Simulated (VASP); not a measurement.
Write the native input for VASP 6.6.1 that does the following.

```
Task                   : single point
Functional             : r2SCAN
Dispersion             : rVV10
Potentials or basis    : VASP PAW PBE potentials, release 64 (F, O, K_sv)
Cutoff                 : 520 eV
k mesh                 : 6 × 6 × 6
Occupations            : fermi-dirac, width 0.03 eV
Spin                   : no spin polarisation
Dipole correction      : no
Further INCAR settings : ALGO = Normal; EDIFF = 1e-06; NBANDS = 28
```

Crystal: K3OF.

```
F O K
1.0
     5.02708    0.00000    0.00000
     0.00000    5.02708    0.00000
     0.00000    0.00000    5.02708
F O K
1 1 3
Direct
  0.00000 0.00000 0.00000
  0.50000 0.50000 0.50000
  0.50000 0.50000 0.00000
  0.50000 0.00000 0.50000
  0.00000 0.50000 0.50000
```

One way to write it, as run:

POSCAR

```
K3OF
1.0
    5.0270797937      0.0000000000      0.0000000000
    0.0000000000      5.0270797937      0.0000000000
    0.0000000000      0.0000000000      5.0270797937
F O K
1 1 3
Direct
    0.0000000000      0.0000000000      0.0000000000
    0.5000000000      0.5000000000      0.5000000000
    0.5000000000      0.5000000000      0.0000000000
    0.5000000000      0.0000000000      0.5000000000
    0.0000000000      0.5000000000      0.5000000000
```

INCAR.step1

```
  PREC = Accurate
  ENCUT = 520
  ISMEAR = -1
  SIGMA = 0.03
  LREAL = False
  LASPH = True
  NELM = 80
  NBANDS = 28
  GGA = PE
  ALGO = Normal
  EDIFF = 1E-4
  LWAVE = True
  LCHARG = False
```

INCAR.step2

```
  PREC = Accurate
  ENCUT = 520
  EDIFF = 1E-6
  ISMEAR = -1
  SIGMA = 0.03
  LREAL = False
  LASPH = True
  NELM = 80
  ALGO = Normal
  ISIF = 2
  LWAVE = False
  LCHARG = True
  METAGGA = R2SCAN
  LMIXTAU = True
  LUSE_VDW = True
  IVDW_NL = 2
  BPARAM = 11.95
  CPARAM = 0.0093
  LELF = True
  LVHAR = True
  NBANDS = 28
  ISTART = 1
```

KPOINTS

```
Automatic mesh
0
Gamma
  6 6 6
```

Potentials or basis: VASP PAW PBE potentials, release 64 (F, O, K_sv).

Run with:

```sh
$ cat potpaw_PBE.64/F/POTCAR potpaw_PBE.64/O/POTCAR potpaw_PBE.64/K_sv/POTCAR > POTCAR
$ cp INCAR.step1 INCAR
$ mpirun -np 1 vasp_std > vasp.out
$ cp INCAR.step2 INCAR
$ mpirun -np 1 vasp_std > vasp.out
```

Results of the run:

```json
{"Pressure": "0.1 GPa", "Band gap on the k mesh": "1.13 eV"}
```

Caveat: the PAW data sets were made with another functional, which shifts forces and pressure a little.

It took 7.3 min on 1 thread of Intel Xeon 8481C (shared host), peak memory 0.54 GiB.
